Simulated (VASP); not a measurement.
# TiC (Fmmm) in VASP: further runs, part 2 of 2

VASP 6.6.1.

## (3) Single point, r2SCAN (strain +0.0100 x Voigt [1, -1, 0, 0, 0, 0])

POSCAR

```
TiC
1.0
    0.0000000000      2.1423600000      2.1640000000
    2.1856400000      0.0000000000      2.1640000000
    2.1856400000      2.1423600000      0.0000000000
Ti C
1 1
Direct
    0.0000000000      0.0000000000      0.0000000000
    0.5000000000      0.5000000000      0.5000000000
```

INCAR.step1

```
PREC = Accurate
ENCUT = 520
ISMEAR = 0
SIGMA = 0.15
LREAL = F
LASPH = T
NELM = 80
NBANDS = 15
GGA = PE
ALGO = Normal
EDIFF = 1E-4
LWAVE = T
LCHARG = F
```

INCAR.step2

```
PREC = Accurate
ENCUT = 520
EDIFF = 1E-6
ISMEAR = 0
SIGMA = 0.15
LREAL = F
LASPH = T
NELM = 80
ALGO = Normal
ISIF = 2
LWAVE = F
LCHARG = F
METAGGA = R2SCAN
LMIXTAU = T
NBANDS = 15
ISTART = 1
```

KPOINTS

```
Automatic mesh
0
Gamma
  18 18 18
```

Potentials or basis: VASP PAW PBE potentials, release 64 (Ti_sv, C).

On the command line:

```
> cat potpaw_PBE.64/Ti_sv/POTCAR potpaw_PBE.64/C/POTCAR > POTCAR
> cp INCAR.step1 INCAR
> mpirun -np 1 vasp_std > vasp.out
> cp INCAR.step2 INCAR
> mpirun -np 1 vasp_std > vasp.out
```

OUTCAR:

```text
PREC = Accurate
   ENCUT = 520
   EDIFF = 1E-6
   ISMEAR = 0
   LREAL = F
   LASPH = T
   NELM = 80
   ISIF = 2
   METAGGA = R2SCAN
   ISTART = 1

 ion  position               nearest neighbor table
   1  0.000  0.000  0.000-   2 2.14   2 2.14   2 2.16   2 2.16   2 2.19   2 2.19
   2  0.500  0.500  0.500-   1 2.14   1 2.14   1 2.16   1 2.16   1 2.19   1 2.19

  LATTYP: Found a face centered orthorhombic cell.
 ALAT       =     4.2847200000
 B/A-ratio  =     1.0101010101
 C/A-ratio  =     1.0202020202

  Lattice vectors:

 A1 = (  -2.1856400000,   0.0000000000,  -2.1640000000)
 A2 = (  -2.1856400000,   2.1423600000,   0.0000000000)
 A3 = (   0.0000000000,   2.1423600000,  -2.1640000000)

Analysis of symmetry for initial positions (statically):
=====================================================================
 Subroutine PRICEL returns:
 Original cell was already a primitive cell.

 Routine SETGRP: Setting up the symmetry group for a
 face centered orthorhombic supercell.

 Subroutine GETGRP returns: Found  8 space group operations
 (whereof  8 operations were pure point group operations)
 out of a pool of  8 trial point group operations.

The static configuration has the point symmetry D_2h.

Analysis of symmetry for dynamics (positions and initial velocities):
=====================================================================
 Subroutine PRICEL returns:
 Original cell was already a primitive cell.

 Routine SETGRP: Setting up the symmetry group for a
 face centered orthorhombic supercell.

 Subroutine GETGRP returns: Found  8 space group operations
 (whereof  8 operations were pure point group operations)
 out of a pool of  8 trial point group operations.

The dynamic configuration has the point symmetry D_2h.

 Subroutine INISYM returns: Found  8 space group operations
 (whereof  8 operations are pure point group operations),
 and found     1 'primitive' translations

----------------------------------------------------------------------------------------

                                     Primitive cell

  volume of cell :      20.2655

  direct lattice vectors                    reciprocal lattice vectors
     0.000000000  2.142360000  2.164000000    -0.228765945  0.233387479  0.231053604
     2.185640000  0.000000000  2.164000000     0.228765945 -0.233387479  0.231053604
     2.185640000  2.142360000  0.000000000     0.228765945  0.233387479 -0.231053604

  length of vectors
     3.045094805  3.075698004  3.060511163     0.400236606  0.400236606  0.400236606

  position of ions in fractional coordinates (direct lattice)
     0.000000000  0.000000000  0.000000000
     0.500000000  0.500000000  0.500000000

  ion indices of the primitive-cell ions
   primitive index   ion index
                 1           1
                 2           2

----------------------------------------------------------------------------------------

 KPOINTS: Automatic mesh

Automatic generation of k-mesh.
 Grid dimensions read from file:
 generate k-points for:   18   18   18

 Generating k-lattice:

[... 40 lines left out ...]
 -0.277778  0.055556  0.000000      8.000000
 -0.222222  0.055556  0.000000      8.000000
 [... further k-points ...]
   k-points           NKPTS =    865   k-points in BZ     NKDIM =    865   number of bands    NBANDS=     15
   number of dos      NEDOS =    301   number of ions     NIONS =      2
   total plane-waves  NPLWV =  13824
   dimension x,y,z NGX =    24 NGY =   24 NGZ =   24
   dimension x,y,z NGXF=    48 NGYF=   48 NGZF=   48
   ions per type =               1   1
   NGX,Y,Z   is equivalent  to a cutoff of  13.10, 12.97, 13.04 a.u.
   NGXF,Y,Z  is equivalent  to a cutoff of  26.21, 25.94, 26.07 a.u.
 SYSTEM =  unknown system
   PREC   = accura    normal or accurate (medium, high low for compatibility)
   ISTART =      1    job   : 0-new  1-cont  2-samecut
   ICHARG =      0    charge: 1-file 2-atom 10-const
   ISPIN  =      1    spin polarized calculation?
   LNONCOLLINEAR =      F non collinear calculations
   LSORBIT =      F    spin-orbit coupling
   LASPH  =      T    aspherical Exc in radial PAW
   ENCUT  =  520.0 eV  38.22 Ry    6.18 a.u.   5.66  5.72  5.69*2*pi/ulx,y,z
   NELM   =     80;   NELMIN=  2; NELMDL=  0     # of ELM steps
   EDIFF  = 0.1E-05   stopping-criterion for ELM
   LREAL  =      F    real-space projection
   EDIFFG = 0.1E-04   stopping-criterion for IOM
   NSW    =      0    number of steps for IOM
   IBRION =     -1    ionic relax: 0-MD 1-quasi-New 2-CG
   NFREE  =      0    steps in history (QN), initial steepest desc. (CG)
   ISIF   =      2    stress and relaxation
   ISYM   =      2    0-nonsym 1-usesym 2-fastsym
   POTIM  = 0.5000    time-step for ionic-motion
   TEBEG  =    0.0;   TEEND  =   0.0 temperature during run
   PSTRESS=    0.0 pullay stress
   NELECT =      16.0000    total number of electrons
   NUPDOWN=      -1.0000    fix difference up-down
   EMIN   =  10.00;   EMAX   =-10.00  energy-range for DOS
   EFERMI =   0.00;   METHOD = LEGACY
   ISMEAR =     0;   SIGMA  =   0.15  broadening in eV -4-tet -1-fermi 0-gaus
   EFERMI_NEDOS =   21; number of points for ismear=-14 and -15
   IALGO  =     38    algorithm
   IMIX   =      4    mixing-type and parameters
     AMIX     =   0.40;   BMIX     =  1.00
     AMIX_MAG =   1.60;   BMIX_MAG =  1.00
  volume/ion in A,a.u.               =      10.13        68.38
  Fermi-wavevector in a.u.,A,eV,Ry     =   1.513081  2.859308 31.149351  2.289413
  Thomas-Fermi vector in A             =   2.622919
   LORBIT       =      0    0 simple, 1 ext, 2 COOP (PROOUT), +10 PAW based schemes
   METAGGA = R2SCAN    functional components
   LHFCALC =     F    Hartree Fock is set to
   AEXX    =    0.0000 exact exchange contribution
   IVDW    =     0    specifies the selected vdW correction
   LEPSILON=     F    determine dielectric tensor
   LRPA    =     F    only Hartree local field effects (RPA)
 non-spin polarized calculation
 Gauss-broadening in eV      SIGMA  =   0.15
  energy-cutoff  :      520.00
  volume of cell :       20.27
 maximum number of plane-waves:       558
   NGX = 11   NGY = 11   NGZ = 11

 number of electron      16.0000000 magnetization

 Free energy of the ion-electron system (eV)
  ---------------------------------------------------
  ext. energy  EPLUGINS =         0.00000000
  ---------------------------------------------------
  free energy    TOTEN  =       -24.86519415 eV

  energy without entropy =      -24.86228335  energy(sigma->0) =      -24.86373875

 E-fermi :   9.5269     XC(G=0): -13.6026

 val. band max:        9.5027516619   @ k =   0.1111  -0.0000   0.0556
 cond. band min:       9.5290571503   @ k =   0.5000   0.4444   0.0000
 fundamental gap:      0.0263054884
 Fermi energy:         9.5269030189

 k-point     1 :       0.0000    0.0000    0.0000
  band No.  band energies     occupation
      1     -49.4511      2.00000
      2     -24.4403      2.00000
      3     -24.4272      2.00000
      4     -24.4163      2.00000
      5      -3.6997      2.00000
      6      10.3043      0.00000
      7      10.3851      0.00000
      8      10.4651      0.00000
      9      11.1493      0.00000
     10      11.1746      0.00000
     11      11.1871      0.00000
     12      11.2270      0.00000
     13      11.3009      0.00000
     14      20.7596      0.00000
[... 401 lines left out ...]
      2     -24.6787      2.00000
      3     -24.4710      2.00000
      4     -24.4410      2.00000
      5      -2.3997      2.00000
      6       6.7174      2.00000
      7       7.5710      2.00000
      8       7.8737      2.00000
      9      11.2341      0.00000
     10      11.6142      0.00000
     11      12.6362      0.00000
     12      14.8864      0.00000
     13      15.9788      0.00000
     14      21.5139      0.00000
     15      24.5398      0.00000

 [... further k-points ...]

------------------------ aborting loop because EDIFF is reached ----------------------------------------

  FORCE on cell =-STRESS in cart. coord.  units (eV):
  Direction    XX          YY          ZZ          XY          YZ          ZX
  --------------------------------------------------------------------------------------
  -------------------------------------------------------------------------------------
  Total       -0.3679973      0.6616590      0.1185529      0.0000000      0.0000000      0.0000000
  in kB      -29.0935574     52.3102093      9.3726913      0.0000000      0.0000000      0.0000000
  external PRESSURE =      10.8631144 kB  Pullay stress =       0.0000000 kB

 VOLUME and BASIS-vectors are now :
 -----------------------------------------------------------------------------
  energy-cutoff  :      520.00
  volume of cell :       20.27
      direct lattice vectors                 reciprocal lattice vectors
     0.000000000  2.142360000  2.164000000    -0.228765945  0.233387479  0.231053604
     2.185640000  0.000000000  2.164000000     0.228765945 -0.233387479  0.231053604
     2.185640000  2.142360000  0.000000000     0.228765945  0.233387479 -0.231053604

 POSITION                                       TOTAL-FORCE (eV/Angst)
 -----------------------------------------------------------------------------------
      0.00000      0.00000      0.00000         0.000000      0.000000      0.000000
      2.18564      2.14236      2.16400         0.000000      0.000000      0.000000
 -----------------------------------------------------------------------------------
    total drift:                                0.000000     -0.000000     -0.000000

  FREE ENERGIE OF THE ION-ELECTRON SYSTEM (eV)
  ---------------------------------------------------
  free  energy   TOTEN  =       -24.8651941494 eV

  energy  without entropy=      -24.8622833538  energy(sigma->0) =      -24.86373875
```

OSZICAR.step1:

```text
N       E                     dE             d eps       ncg     rms          rms(c)
DAV:   1     0.118407994337E+03    0.11841E+03   -0.79848E+03 26025   0.128E+03
DAV:   2    -0.165973271232E+02   -0.13501E+03   -0.12631E+03 27735   0.336E+02
DAV:   3    -0.240622551079E+02   -0.74649E+01   -0.73406E+01 33731   0.776E+01
DAV:   4    -0.243040188747E+02   -0.24176E+00   -0.24155E+00 32717   0.128E+01
DAV:   5    -0.243096807252E+02   -0.56619E-02   -0.56607E-02 33745   0.174E+00    0.183E+01
DAV:   6    -0.193226569012E+02    0.49870E+01   -0.11816E+01 37072   0.563E+01    0.692E+00
DAV:   7    -0.187409867531E+02    0.58167E+00   -0.21508E+00 30563   0.208E+01    0.493E+00
DAV:   8    -0.187171629393E+02    0.23824E-01   -0.10553E-01 29654   0.344E+00    0.341E+00
DAV:   9    -0.187091579514E+02    0.80050E-02   -0.96984E-02 35308   0.431E+00    0.749E-01
DAV:  10    -0.187077336595E+02    0.14243E-02   -0.11726E-02 34829   0.139E+00    0.641E-01
DAV:  11    -0.187057654427E+02    0.19682E-02   -0.29023E-03 30269   0.758E-01    0.178E-01
DAV:  12    -0.187056315424E+02    0.13390E-03   -0.30197E-04 33172   0.230E-01    0.412E-02
DAV:  13    -0.187056214611E+02    0.10081E-04   -0.45119E-05 15278   0.673E-02
   1 F= -.18705621E+02 E0= -.18703900E+02  d E =-.344251E-02
```

It took 9.6 min on 1 thread of Intel Xeon 6975P-C (Granite Rapids), shared host; peak memory 0.37 GiB.

What came out:

```yaml
Free_energy: -24.8652 eV
Pressure: 1.1 GPa
Band_gap_on_the_k_mesh: zero (bands 8 and 9 overlap by 1.52 eV)
```

Stress tensor (GPa, compression positive):
```
-2.91  0.00  0.00
 0.00  5.23  0.00
 0.00  0.00  0.94
```

Caveat: the cell differs from its parent crystal (strain +0.0100 x Voigt [1, -1, 0, 0, 0, 0]); the stress differs along the axes, from -3 to 5 GPa; the PAW data sets were made with another functional, which shifts forces and pressure a little.

## (4) Single point, r2SCAN (strain +0.0250 x Voigt [1, -1, 0, 0, 0, 0])

POSCAR

```
TiC
1.0
    0.0000000000      2.1099000000      2.1640000000
    2.2181000000      0.0000000000      2.1640000000
    2.2181000000      2.1099000000      0.0000000000
Ti C
1 1
Direct
    0.0000000000      0.0000000000      0.0000000000
    0.5000000000      0.5000000000      0.5000000000
```

INCAR.step1

```
SYSTEM = TiC
PREC     = Accurate       ! precision mode
ENCUT    = 520            ! plane-wave cutoff, eV
ISMEAR   = 0              ! smearing method
SIGMA    = 0.15           ! smearing width, eV
LREAL    = .FALSE.        ! projectors in reciprocal space
LASPH    = .TRUE.         ! aspherical terms in the spheres
NELM     = 80             ! most SCF steps
NBANDS   = 15             ! bands
GGA      = PE             ! functional
ALGO     = Normal         ! electronic algorithm
EDIFF    = 1E-4           ! SCF threshold, eV
LWAVE    = .TRUE.         ! write WAVECAR
LCHARG   = .FALSE.        ! write CHGCAR
```

INCAR.step2

```
SYSTEM = TiC
PREC     = Accurate       ! precision mode
ENCUT    = 520            ! plane-wave cutoff, eV
EDIFF    = 1E-7           ! SCF threshold, eV
ISMEAR   = 0              ! smearing method
SIGMA    = 0.15           ! smearing width, eV
LREAL    = .FALSE.        ! projectors in reciprocal space
LASPH    = .TRUE.         ! aspherical terms in the spheres
NELM     = 80             ! most SCF steps
ALGO     = Normal         ! electronic algorithm
ISIF     = 2              ! what is computed and relaxed
LWAVE    = .FALSE.        ! write WAVECAR
LCHARG   = .FALSE.        ! write CHGCAR
METAGGA  = R2SCAN         ! meta-GGA
LMIXTAU  = .TRUE.       
NBANDS   = 15             ! bands
ISTART   = 1
```

KPOINTS

```
Automatic mesh
0
G
  18 18 18
  0 0 0
```

On the command line:

```
> cat potpaw_PBE.64/Ti_sv/POTCAR potpaw_PBE.64/C/POTCAR > POTCAR
> cp INCAR.step1 INCAR
> mpirun -np 1 vasp_std > vasp.out
> cp INCAR.step2 INCAR
> mpirun -np 1 vasp_std > vasp.out
```

Run time: 11 min. Hardware: 1 thread of Intel Xeon 6975P-C (Granite Rapids), shared host; peak memory 0.37 GiB.

The run converged. Its results:

```yaml
Free_energy: -24.8380 eV
Pressure: 2.0 GPa
Band_gap_on_the_k_mesh: zero (bands 8 and 9 overlap by 1.74 eV)
```

Stress tensor (GPa, compression positive):
```
-7.81  0.00  0.00
 0.00 12.70  0.00
 0.00  0.00  1.06
```

Levels at points of the mesh, in eV from the Fermi level:
```tsv
k point	band 6	band 7	band 8	band 9	band 10	band 11
(0.00, 0.00, 0.00)	0.66	0.86	1.06	1.54	1.56	1.66
(0.50, 0.00, 0.00)	-6.12	-3.20	-3.14	3.06	3.24	4.41
(0.50, 0.50, 0.00)	-3.70	-1.52	-0.15	-0.13	2.71	3.62
(0.50, 0.00, 0.50)	-3.41	-1.56	-0.35	-0.35	2.75	3.70
(0.00, 0.50, 0.50)	-3.96	-1.50	0.03	0.06	2.72	3.69
```

Caveat: the cell differs from its parent crystal (strain +0.0250 x Voigt [1, -1, 0, 0, 0, 0]); the stress differs along the axes, from -8 to 13 GPa; the PAW data sets were made with another functional, which shifts forces and pressure a little.

## (5) Summary

| cell | gap on the mesh (eV) | pressure (GPa) |
| --- | --- | --- |
| a = 3.091, b = 3.030, c = 3.061 Å, angles 61.0, 59.0, 60.0°, 2 atoms | none | 1.6 |
| a = 3.045, b = 3.076, c = 3.061 Å, angles 59.5, 60.5, 60.0°, 2 atoms | none | 1.1 |
| a = 3.022, b = 3.099, c = 3.061 Å, angles 58.8, 61.2, 60.0°, 2 atoms | none | 2.0 |

Alike in all rows: task single point; level r2SCAN; potentials or basis VASP PAW PBE potentials, release 64 (Ti_sv, C); no spin polarisation; k mesh 18 × 18 × 18; cutoff (eV) 520; smearing gaussian 0.15 eV.

Caveats: the PAW data sets were made with another functional, which shifts forces and pressure a little; the stress differs along the axes, from -6 to 10 GPa (at least some runs); the stress differs along the axes, from -3 to 5 GPa (at least some runs); the stress differs along the axes, from -8 to 13 GPa (at least some runs).

Absolute energies hang on the potentials; compare differences alone.

The gap in the log of VASP goes by the Fermi energy; the results here count the filled bands.